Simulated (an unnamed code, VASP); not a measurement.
# One calculation of Ag2IBr, two programs

The input POSCAR:

```
Ag2IBr
1.0
    4.1542232716      0.0000000000      0.0000000000
    0.0000000000      4.1542232716      0.0000000000
    0.0000000000      0.0000000000      5.7850790039
Br Ag I
1 2 1
Direct
    0.0000000000      0.0000000000      0.0000000000
    0.0000000000      0.0000000000      0.5000000000
    0.5000000000      0.5000000000      0.0000000000
    0.5000000000      0.5000000000      0.5000000000
```

INCAR.step1

```
ALGO = Normal ; EDIFF = 1E-4
ENCUT = 520 ; GGA = PE
ISMEAR = 0 ; LASPH = True
LCHARG = False ; LREAL = False
LWAVE = True ; NBANDS = 26
NELM = 60 ; PREC = Accurate
SIGMA = 0.01
```

Contents of INCAR.step2:

```
ALGO = Normal ; EDIFF = 1E-6
ENCUT = 520 ; ISIF = 2
ISMEAR = 0 ; ISTART = 1
LASPH = True ; LCHARG = False
LMIXTAU = True ; LREAL = False
LWAVE = False ; METAGGA = R2SCAN
NBANDS = 26 ; NELM = 60
PREC = Accurate ; SIGMA = 0.01
```

File KPOINTS:

```
k-points
0
Gamma
  6 6 4
```

Input for the unnamed code:

```yaml
crystal:
  lattice:
    - [4.1542232716, 0.0, 0.0]
    - [0.0, 4.1542232716, 0.0]
    - [0.0, 0.0, 5.7850790039]
  atoms:
    - { symbol: Br, position: [0.0, 0.0, 0.0] }
    - { symbol: Ag, position: [0.0, 0.0, 0.5] }
    - { symbol: I, position: [0.5, 0.5, 0.5] }
    - { symbol: Ag, position: [0.5, 0.5, 0.0] }
kpoints:
  mp_grid: { grid: [6, 6, 4] }
hamiltonian:
  xc: r2scan
scf:
  occupations: { method: fixed }
  n_extra_bands: 5
output:
  forces: true
  stress: true
  eigenvalues: true
```

Alike in both runs: task single point; functional r2SCAN; k mesh 6 × 6 × 4; no spin polarisation.

|  | VASP | unnamed code |
| --- | --- | --- |
| version | VASP 6.6.1 | unnamed code |
| potentials or method | VASP PAW PBE potentials, release 64 (Br, Ag, I) | plane waves, PAW |
| plane-wave cutoff (eV) | 520 | 500 |
| occupations | gaussian, width 0.01 eV | fixed |
| valence electrons in the cell | 36 | 62 |

VASP gave:

```
gap on the k mesh at the Fermi level (eV) : 0.81
pressure (GPa)                            : 3.0
```

What did the unnamed code give for the same quantities?

gap on the k mesh at the Fermi level (eV): 0.86; pressure (GPa): 3.0.

VASP's potentials were made for PBE, not for r2SCAN. VASP's potentials hold 36 valence electrons a cell and the unnamed code's 62, so a difference there can come from the potentials and not from the codes.

Spin-orbit coupling is off throughout.

How long it took:

- unnamed code: 9.3 s of wall time on 2 threads of an Arm Neoverse V1, started by `dft run input.yaml --threads 2 --pin off --max-ram 2764MiB --backend cpu --events-out ev --progress --plain --runs-dir out`.

Each time is that of a single run on a shared host, so it is rough. A time includes anything else that the run computed. The unnamed code was a development build. These times show the scale of the cost.
